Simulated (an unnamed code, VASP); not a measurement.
## Si16CO in VASP and in the unnamed code

```
Si C O
1.0
     7.73541    0.00000    0.00000
     0.00000    7.73541    0.00000
     0.00000    0.00000   22.11192
Si C O
16 1 1
Cartesian
  0.0000 1.9339 4.0000
  0.0000 5.8016 4.0000
  3.8677 1.9339 4.0000
  3.8677 5.8016 4.0000
  0.0000 0.0000 5.3674
  0.0000 3.8677 5.3674
  3.8677 0.0000 5.3674
  3.8677 3.8677 5.3674
  1.9339 0.0000 6.7707
  1.9339 3.8677 6.7707
  5.8016 0.0000 6.7707
  5.8016 3.8677 6.7707
  1.9339 1.9339 8.1119
  1.9339 5.8016 8.1119
  5.8016 1.9339 8.1119
  5.8016 5.8016 8.1119
  3.8677 5.8016 7.2019
  4.6879 6.6218 7.2019
```

Alike in both runs: task single point; functional PBE; k mesh 4 × 4 × 1; occupations gaussian, width 0.05 eV; no spin polarisation.

|  | VASP | unnamed code |
| --- | --- | --- |
| version | VASP 6.6.1 | unnamed code |
| potentials or method | VASP PAW PBE potentials, release 64 (Si, C, O) | scalar-relativistic, plane waves, PAW |
| plane-wave cutoff (eV) | 520 | 420 |
| valence electrons in the cell | 74 | 74 |

The unnamed code gave:

```
gap on the k mesh at the Fermi level (eV) : none
rms of the force components (eV/Å)        : 2.536
```

**Question.** Estimate VASP's values.

**Answer.** gap on the k mesh at the Fermi level (eV): none; rms of the force components (eV/Å): 2.640.

Atom by atom the forces differ by 0.130 eV/Å (rms over components). A gap of «none» marks a metal or a gap that the smearing closes.

Noted on VASP's run: the standard files for N, O and F lose accuracy on very short bonds.

Cost of the runs:

- unnamed code: 64 s of wall time on 1 thread of an Arm Neoverse V2, started by `dft run input.yaml --threads 1 --pin off --max-ram 3072MiB --backend cpu --events-out ev --progress --plain --runs-dir out`.

Each run was timed once on a shared host, so it is rough. A time includes anything else that the run computed. The unnamed code was a development build.
